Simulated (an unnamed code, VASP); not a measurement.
## Ag2HCl2 in VASP and in the unnamed code

```xyz
5
Lattice="3.8966 0.0000 0.0000 0.0000 3.8966 0.0000 0.0000 0.0000 20.1479" Properties=species:S:1:pos:R:3 pbc="T T T"
Ag    0.0000    0.0000    4.0000
Ag    1.9483    1.9483    6.7245
Cl    1.9483    1.9483    4.0000
Cl    0.0000    0.0000    6.8479
H     1.4612    1.9483   10.1479
```

Alike in both runs: task single point; functional PBE; dispersion D3(BJ); k mesh 7 × 7 × 1; occupations gaussian, width 0.05 eV; collinear spin.

```csv
,VASP,unnamed code
version,VASP 6.6.1,unnamed code
potentials or method,"VASP PAW PBE potentials, release 64 (Ag, Cl, H)","scalar-relativistic, plane waves, PAW"
plane-wave cutoff (eV),520,420
valence electrons in the cell,37,53
```

The unnamed code gave:

* gap on the k mesh at the Fermi level (eV): 1.10
* least direct gap on the mesh (eV): 2.54
* rms of the force components (eV/Å): 0.096
* net moment per atom (μB): 0.20
* size of the moment on the site where the two differ most (μB): 0.92

Problem. Estimate VASP's values.

Solution. gap on the k mesh at the Fermi level (eV): 1.10; least direct gap on the mesh (eV): 2.54; rms of the force components (eV/Å): 0.097; net moment per atom (μB): 0.20; size of the moment on the site where the two differ most (μB): 0.38.

Site moments also hang on the region over which each program counts them. VASP's potentials hold 37 valence electrons a cell and the unnamed code's 53, so a difference there can come from the potentials and not from the codes.

Time and hardware:

|  | VASP | unnamed code |
| --- | --- | --- |
| wall time | not given | 25 s |
| run on | 1 core | 1 thread |
| processor | Intel Xeon Platinum 8259CL (Skylake/Cascade Lake) | Intel Xeon 6975P-C (Granite Rapids) |
| launch command | `mpirun -np 1 vasp_std > vasp.out` | `dft run input.yaml --threads 1 --pin off --max-ram 3072MiB --backend cpu --events-out ev --progress --plain --runs-dir out` |

Each run was timed once on a host shared with other jobs, which can slow it. A run may also have computed things that aren't shown. The unnamed code was a development build.
